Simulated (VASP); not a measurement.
Set up this calculation in VASP 6.6.1, as the native input.

```
Task                   : single point
Functional             : PBE
Potentials or basis    : VASP PAW PBE potentials, release 64 (Cr_pv)
Cutoff                 : 520 eV
k mesh                 : 10 × 10 × 15
Occupations            : fermi-dirac, width 0.1 eV
Spin                   : no spin polarisation
Dipole correction      : no
Further INCAR settings : ALGO = Normal; EDIFF = 1e-06; NBANDS = 25
```

The structure of Cr lies in POSCAR:

```
Cr
1.0
    4.1176634557      0.0000000000      0.0000000000
   -2.0588317278      3.5660011569      0.0000000000
    0.0000000000      0.0000000000      2.2276436369
Cr
3
Direct
    1.0000000000      0.0000000000      0.0000000000
    0.3333333333      0.6666666667      0.5000000000
    0.6666666667      0.3333333333      0.5000000000
```

This isn't the form of Cr at room conditions, which is bcc.

These files were run (other wordings do the same):

INCAR

```
ALGO     = Normal         # electronic algorithm
EDIFF    = 1E-6           # SCF threshold, eV
ENCUT    = 520            # plane-wave cutoff, eV
GGA      = PE             # functional
ISIF     = 2              # what is computed and relaxed
ISMEAR   = -1             # smearing method
LASPH    = True           # aspherical terms in the spheres
LCHARG   = False          # write CHGCAR
LREAL    = False          # projectors in reciprocal space
LWAVE    = False          # write WAVECAR
NBANDS   = 25             # bands
NELM     = 80             # most SCF steps
PREC     = Accurate       # precision mode
SIGMA    = 0.1            # smearing width, eV
```

KPOINTS

```
k-points
0
Gamma
  10 10 15
```

Potentials or basis: VASP PAW PBE potentials, release 64 (Cr_pv).

Launch:

```bash
$ cat potpaw_PBE.64/Cr_pv/POTCAR > POTCAR
$ mpirun -np 1 vasp_std > vasp.out
```

Results of the run:

```json
{
  "Pressure": "23.2 GPa",
  "Band gap on the k mesh": "zero (bands 18 and 19 overlap by 0.98 eV)"
}
```

Caveat: the cell stands under pressure; the run has no spin polarisation.

It took 2.1 min on 1 thread of Intel Xeon 8259CL, with other jobs on the host, peak memory 0.2 GiB.
